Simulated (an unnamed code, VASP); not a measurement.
## Sn4P: VASP beside the unnamed code

INCAR

```
PREC     = Accurate       # precision mode
ENCUT    = 600            # plane-wave cutoff, eV
EDIFF    = 1E-6           # SCF threshold, eV
ISMEAR   = 0              # smearing method
SIGMA    = 0.1            # smearing width, eV
LREAL    = F              # projectors in reciprocal space
LASPH    = T              # aspherical terms in the spheres
NELM     = 80             # most SCF steps
ALGO     = Normal         # electronic algorithm
ISIF     = 3              # what is computed and relaxed
LWAVE    = F              # write WAVECAR
LCHARG   = F              # write CHGCAR
GGA      = PE             # functional
IBRION   = 2              # ionic algorithm
NSW      = 90             # ionic steps
EDIFFG   = -0.04          # ionic threshold
```

The input KPOINTS:

```
Automatic mesh
0
Gamma
  4 4 4
```

Contents of POSCAR:

```
Sn4P
1.0
   -3.1639796500      3.1639796500      3.1639796500
    3.1639796500     -3.1639796500      3.1639796500
    3.1639796500      3.1639796500     -3.1639796500
Sn P
4 1
Direct
    0.0000000000      0.0000000000      0.5000000000
    0.5000000000      0.0000000000      0.0000000000
    0.5000000000      0.5000000000      0.5000000000
    0.0000000000      0.5000000000      0.0000000000
    0.0000000000      0.0000000000      0.0000000000
```

Input for the unnamed code:

```yaml
crystal:
  lattice:
    - [-3.16397965, 3.16397965, 3.16397965]
    - [3.16397965, -3.16397965, 3.16397965]
    - [3.16397965, 3.16397965, -3.16397965]
  atoms:
    - { symbol: Sn, position: [0.0, 0.0, 0.5] }
    - { symbol: Sn, position: [0.5, 0.0, 0.0] }
    - { symbol: Sn, position: [0.5, 0.5, 0.5] }
    - { symbol: Sn, position: [0.0, 0.5, 0.0] }
    - { symbol: P, position: [0.0, 0.0, 0.0] }
basis:
  ecutwfc: 420
kpoints:
  mp_grid: { grid: [4, 4, 4] }
hamiltonian:
  xc: pbe
scf:
  occupations: { method: gaussian, width: 0.1 }
  lower_state_search: "off"
output:
  forces: true
  stress: true
  eigenvalues: true
relax:
  adjacent_minimum: "off"
  f_tol: 0.04
  max_steps: 70
  cell: { stress_tol: 0.4 }
```

Change from the starting cell: species swapped into the NiHg4 type (Im-3m, No. 229).

Alike in both runs: task relaxation of cell and atoms; functional PBE; k mesh 4 × 4 × 4; occupations gaussian, width 0.1 eV; no spin polarisation.

|  | VASP | unnamed code |
| --- | --- | --- |
| version | VASP 6.6.1 | unnamed code |
| potentials or method | VASP PAW PBE potentials, release 64 (Sn_d, P), cutoff 600 eV | scalar-relativistic, plane waves, PAW |
| valence electrons in the cell | 61 | 61 |

```tsv
	VASP	unnamed code	unnamed code less VASP
gap on the k mesh at the Fermi level, each at its own relaxed structure (eV)	none	none	-
relaxed volume (Å³/atom)	29.15	29.23	+0.076
relaxed length of the cell vector where the two differ most in proportion (Å)	5.742	5.747	+0.0050
```

A gap of «none» marks a metal or a gap that the smearing closes.

Noted on VASP's run: the volume moved by over 15 %.

Time and hardware:

- unnamed code: 4.8 s of wall time on 1 thread of an Intel Xeon 6975P-C (Granite Rapids), started by `dft run input.yaml --threads 1 --pin off --max-ram 2560MiB --backend cpu --events-out ev --progress --plain --runs-dir out`.

Each time is that of a single run on a shared host, so it is rough. The unnamed code's time covers its whole relaxation, of 3 steps. The unnamed code was a development build. These times show the scale of the cost.
